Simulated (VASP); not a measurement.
# PtSe2 in VASP: a series of runs, part 2 of 2

VASP 6.6.1.

## Step 4: Single point, PBE+D3(BJ)

This run uses another cell than the first one.

Input file INCAR:

```
SYSTEM = PtSe2
PREC = Accurate
ENCUT = 520
EDIFF = 1E-6
ISMEAR = 0
SIGMA = 0.1
LREAL = .FALSE.
LASPH = .TRUE.
NELM = 60
ALGO = Normal
ISIF = 2
LWAVE = .FALSE.
LCHARG = .FALSE.
LDIPOL = .TRUE.
IDIPOL = 3
DIPOL = 0.5 0.5 0.500
GGA = PE
IVDW = 12
NBANDS = 56
```

Input file KPOINTS:

```
Automatic mesh
0
G
  12 12 1
  0 0 0
```

Input file POSCAR:

```
PtSe2
1.0
    3.7537659900      0.0000000000      0.0000000000
   -1.8768829950      3.2508567072      0.0000000000
    0.0000000000      0.0000000000     60.0613416738
Se Pt
8 4
Direct
    0.6666666667      0.3333333333      0.3564715131
    0.3333333333      0.6666666667      0.3995871652
    0.6666666667      0.3333333333      0.4380482669
    0.3333333333      0.6666666667      0.4809853783
    0.6666666667      0.3333333333      0.5190146217
    0.3333333333      0.6666666667      0.5619517331
    0.6666666667      0.3333333333      0.6004128348
    0.3333333333      0.6666666667      0.6435284869
    0.0000000000      0.0000000000      0.3783024759
    0.0000000000      0.0000000000      0.4595166352
    0.0000000000      0.0000000000      0.5404833648
    0.0000000000      0.0000000000      0.6216975241
```

Potentials or basis: VASP PAW PBE potentials, release 64 (Se, Pt).

Started as:

```sh
$ cat potpaw_PBE.64/Se/POTCAR potpaw_PBE.64/Pt/POTCAR > POTCAR
$ mpirun -np 1 vasp_std > vasp.out
```

OUTCAR:

```text
SYSTEM = PtSe2
   PREC = Accurate
   ENCUT = 520
   EDIFF = 1E-6
   ISMEAR = 0
   LREAL = .FALSE.
   LASPH = .TRUE.
   NELM = 60
   ISIF = 2
   GGA = PE
   IVDW = 12
 IVDW          = 12

 ion  position               nearest neighbor table
   1  0.667  0.333  0.356-   9 2.53   9 2.53   9 2.53
   2  0.333  0.667  0.400-   9 2.52   9 2.52   9 2.52
   3  0.667  0.333  0.438-  10 2.52  10 2.52  10 2.52
   4  0.333  0.667  0.481-  10 2.52  10 2.52  10 2.52
   5  0.667  0.333  0.519-  11 2.52  11 2.52  11 2.52
   6  0.333  0.667  0.562-  11 2.52  11 2.52  11 2.52
   7  0.667  0.333  0.600-  12 2.52  12 2.52  12 2.52
   8  0.333  0.667  0.644-  12 2.53  12 2.53  12 2.53
   9  0.000  0.000  0.378-   2 2.52   2 2.52   2 2.52   1 2.53   1 2.53   1 2.53
  10  0.000  0.000  0.460-   3 2.52   3 2.52   3 2.52   4 2.52   4 2.52   4 2.52
  11  0.000  0.000  0.540-   6 2.52   6 2.52   6 2.52   5 2.52   5 2.52   5 2.52
  12  0.000  0.000  0.622-   7 2.52   7 2.52   7 2.52   8 2.53   8 2.53   8 2.53

  LATTYP: Found a hexagonal cell.
 ALAT       =     3.7537659900
 C/A-ratio  =    16.0002892652

  Lattice vectors:

 A1 = (   3.7537659900,   0.0000000000,   0.0000000000)
 A2 = (  -1.8768829950,   3.2508567072,   0.0000000000)
 A3 = (   0.0000000000,   0.0000000000,  60.0613416738)

Analysis of symmetry for initial positions (statically):
=====================================================================
 Subroutine PRICEL returns:
 Original cell was already a primitive cell.

 Routine SETGRP: Setting up the symmetry group for a
 hexagonal supercell.

 Subroutine GETGRP returns: Found 12 space group operations
 (whereof 12 operations were pure point group operations)
 out of a pool of 24 trial point group operations.

The static configuration has the point symmetry D_3d.

Analysis of symmetry for dynamics (positions and initial velocities):
[... 162 lines left out ...]
   NGX = 13   NGY = 13   NGZ =223

 dipolmoment           0.000000      0.000000      0.000000 electrons x Angstroem

 number of electron      87.9999988 magnetization

 dipolmoment           0.000000      0.000000     -0.000000 electrons x Angstroem

 Free energy of the ion-electron system (eV)
  ---------------------------------------------------
  ext. energy  EPLUGINS =         0.00000000
  ---------------------------------------------------
  free energy    TOTEN  =       -56.88661451 eV

  energy without entropy =      -56.87355732  energy(sigma->0) =      -56.88008591

 E-fermi :  -0.9981     XC(G=0):  -3.7789

 val. band max:       -1.0966367929   @ k =   0.1667   0.0000   0.0000
 cond. band min:      -0.9429360645   @ k =   0.2500  -0.0000   0.0000
 fundamental gap:      0.1537007284
 Fermi energy:        -0.9981272536

 k-point     1 :       0.0000    0.0000    0.0000
  band No.  band energies     occupation
      1     -16.6619      2.00000
      2     -16.4289      2.00000
      3     -16.1250      2.00000
      4     -15.8689      2.00000
      5     -14.9683      2.00000
      6     -14.4853      2.00000
[... 1110 lines left out ...]
     55       4.5015      0.00000
     56       5.2191      0.00000

------------------------ aborting loop because EDIFF is reached ----------------------------------------

 vacuum level on the upper side and lower side of the slab       (xc-potential included)        -0.005        -0.005

 Edisp (eV)   -5.23289

 E8    (eV) :    -2.2883

  FORCE on cell =-STRESS in cart. coord.  units (eV):
  Direction    XX          YY          ZZ          XY          YZ          ZX
  --------------------------------------------------------------------------------------
  -------------------------------------------------------------------------------------
  Total      -0.06548    -0.06548    -0.07283     0.00000     0.00000     0.00000
  in kB      -0.14313    -0.14313    -0.15920     0.00000     0.00000     0.00000
  external pressure =       -0.15 kB  Pullay stress =        0.00 kB

 VOLUME and BASIS-vectors are now :
 -----------------------------------------------------------------------------
  energy-cutoff  :      520.00
  volume of cell :      732.93
      direct lattice vectors                 reciprocal lattice vectors
     3.753765990  0.000000000  0.000000000     0.266399132  0.153805610  0.000000000
    -1.876882995  3.250856707  0.000000000     0.000000000  0.307611221  0.000000000
     0.000000000  0.000000000 60.061341674     0.000000000  0.000000000  0.016649645

 POSITION                                       TOTAL-FORCE (eV/Angst)
 -----------------------------------------------------------------------------------
      1.87688      1.08362     21.41016        -0.000000     -0.000000      0.001255
     -0.00000      2.16724     23.99974         0.000000     -0.000000      0.002955
      1.87688      1.08362     26.30977        -0.000000      0.000000     -0.006460
     -0.00000      2.16724     28.88863        -0.000000     -0.000000      0.006617
      1.87688      1.08362     31.17271        -0.000000      0.000000     -0.006617
     -0.00000      2.16724     33.75158         0.000000     -0.000000      0.006460
      1.87688      1.08362     36.06160         0.000000     -0.000000     -0.002955
     -0.00000      2.16724     38.65118         0.000000     -0.000000     -0.001255
      0.00000      0.00000     22.72135        -0.000000     -0.000000     -0.000244
      0.00000      0.00000     27.59919        -0.000000      0.000000      0.000045
      0.00000      0.00000     32.46216        -0.000000     -0.000000     -0.000045
      0.00000      0.00000     37.33999        -0.000000     -0.000000      0.000244
 -----------------------------------------------------------------------------------
    total drift:                                0.000000     -0.000000     -0.000000

  FREE ENERGIE OF THE ION-ELECTRON SYSTEM (eV)
  ---------------------------------------------------
  free  energy   TOTEN  =       -62.1195048345 eV

  energy  without entropy=      -62.1064476398  energy(sigma->0) =      -62.11297624

 vacuum level on the upper side and lower side of the slab         3.716         3.716
```

OSZICAR:

```text
N       E                     dE             d eps       ncg     rms          rms(c)
DAV:   1     0.705992514874E+03    0.70599E+03   -0.32150E+04  2136   0.122E+03
DAV:   2     0.286909222086E+02   -0.67730E+03   -0.64412E+03  3016   0.229E+02
DAV:   3    -0.573081709251E+02   -0.85999E+02   -0.84159E+02  2600   0.872E+01
[... 17 lines left out ...]
DAV:  21    -0.568865974785E+02   -0.92662E-05   -0.11867E-06  1568   0.397E-03    0.312E-03
DAV:  22    -0.568866026006E+02   -0.51221E-05   -0.38441E-07  1576   0.190E-03    0.384E-03
DAV:  23    -0.568866098509E+02   -0.72503E-05   -0.69213E-07  1600   0.299E-03    0.133E-03
DAV:  24    -0.568866136742E+02   -0.38233E-05   -0.25618E-07  1576   0.151E-03    0.258E-03
DAV:  25    -0.568866145112E+02   -0.83697E-06   -0.94770E-08  1392   0.102E-03
   1 F= -.62119505E+02 E0= -.62112976E+02  d E =-.130572E-01
```

stdout:

```text
POSCAR found type information on POSCAR SePt
 POSCAR found :  2 types and      12 ions
 scaLAPACK will be used
 LDA part: xc-table for (Slater+PW92), standard interpolation
 -----------------------------------------------------------------------------
|                                                                             |
|           W    W    AA    RRRRR   N    N  II  N    N   GGGG   !!!           |
|           W    W   A  A   R    R  NN   N  II  NN   N  G    G  !!!           |
|           W    W  A    A  R    R  N N  N  II  N N  N  G       !!!           |
|           W WW W  AAAAAA  RRRRR   N  N N  II  N  N N  G  GGG   !            |
|           WW  WW  A    A  R   R   N   NN  II  N   NN  G    G                |
|           W    W  A    A  R    R  N    N  II  N    N   GGGG   !!!           |
|                                                                             |
|     One of the lattice vectors is very long (>50 A), but AMIN is rather     |
|     large. This can spoil convergence since charge sloshing might occur     |
|     along the long lattice vector. If problems with convergence are         |
|     observed, try to decrease AMIN to a smaller value (e.g. 0.01).          |
|     Note: This warning only applies if the self-consistency cycle is        |
|     used.                                                                   |
|                                                                             |
 -----------------------------------------------------------------------------

 POSCAR, INCAR and KPOINTS ok, starting setup
 FFT: planning ... GRIDC
 FFT: planning ... GRID_SOFT
 FFT: planning ... GRID
 WAVECAR not read
 entering main loop
```

It took 40 min on 1 thread of AMD EPYC (Zen 3), shared host; peak memory 1 GiB.

Results:

```yaml
Free_energy: -62.1195 eV
Largest_force: 0.007 eV/Å
Band_gap_on_the_k_mesh: zero (bands 44 and 45 overlap by 0.24 eV)
Dispersion_energy_per_atom: -0.436 eV
```

Forces on the atoms (eV/Å):
```
Se   0.000  0.000  0.001
Se   0.000  0.000  0.003
Se   0.000  0.000 -0.006
Se   0.000  0.000  0.007
Se   0.000  0.000 -0.007
Se   0.000  0.000  0.006
Se   0.000  0.000 -0.003
Se   0.000  0.000 -0.001
Pt   0.000  0.000  0.000
Pt   0.000  0.000  0.000
Pt   0.000  0.000  0.000
Pt   0.000  0.000  0.000
```

Caveat: spin-orbit coupling is left out, which moves the levels of the heavy elements.

## Step 5: Summary

| level | cell | gap on the mesh (eV) | largest force (eV/Å) |
| --- | --- | --- | --- |
| PBE+D3(BJ) | a = 3.771, b = 3.771, c = 60.061 Å, angles 90.0, 90.0, 120.0°, 12 atoms, atomic positions A | none | 0.24 |
| r2SCAN | a = 3.747, b = 3.747, c = 50.415 Å, angles 90.0, 90.0, 120.0°, 9 atoms, atomic positions B | 0.09 | 0.28 |
| PBE+D3(BJ) | a = 3.754, b = 3.754, c = 60.061 Å, angles 90.0, 90.0, 120.0°, 12 atoms, atomic positions C | none | 0.01 |

Alike in all rows: task single point; potentials or basis VASP PAW PBE potentials, release 64 (Se, Pt); no spin polarisation; k mesh 12 × 12 × 1; cutoff (eV) 520; smearing gaussian 0.1 eV.

Caveats: spin-orbit coupling is left out, which moves the levels of the heavy elements; the PAW data sets were made with another functional, which shifts forces and pressure a little (at least some runs).

Total energies depend on the potentials used, so only differences within one code and one set of settings carry meaning.

The gap in the log of VASP goes by the Fermi energy; the results here count the filled bands.